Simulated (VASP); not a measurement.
A run of VASP 6.6.1 is set up as follows.

Contents of INCAR:

```
SYSTEM = NbB5
ALGO = Normal
EDIFF = 1E-6
ENCUT = 500
GGA = PE
GGA_COMPAT = .False.
ISIF = 2
ISMEAR = 0
LASPH = .True.
LCHARG = .False.
LREAL = .False.
LWAVE = .False.
NBANDS = 23
NELM = 120
PREC = Accurate
SIGMA = 0.1
```

File KPOINTS:

```
k-points
0
Gamma
  6 6 6
  0 0 0
```

POSCAR

```
NbB5
1.0
    4.2232688589      0.0000000028      0.0000000000
   -2.1116344319      3.6574581174      0.0000000000
    0.0000000000      0.0000000000      2.9428973792
Nb B
1 5
Direct
    0.0000000000      0.0000000000      0.0000000000
    0.4999619318      0.0000000000      0.5000000000
    0.6666666667      0.3333333333      0.0000000000
    0.3333333333      0.6666666667      0.0000000000
    0.5000380682      0.5000380682      0.5000000000
    0.0000000000      0.4999619318      0.5000000000
```

Potentials or basis: VASP PAW PBE potentials, release 64 (Nb_sv, B).

Run with:

```bash
$ cat potpaw_PBE.64/Nb_sv/POTCAR potpaw_PBE.64/B/POTCAR > POTCAR
$ mpirun -np 1 vasp_std > vasp.out
```

Question: Predict the band gap on the k mesh.

Answer: Zero (bands 14 and 15 overlap by 1.28 eV).

Question: Estimate the pressure.

Answer: -0.4 GPa.

Run time: the PBE single point behind this (6 atoms in its input) took 24 s of wall time on one MPI rank of Intel Xeon (Emerald Rapids). The host was shared, so the time is rough.
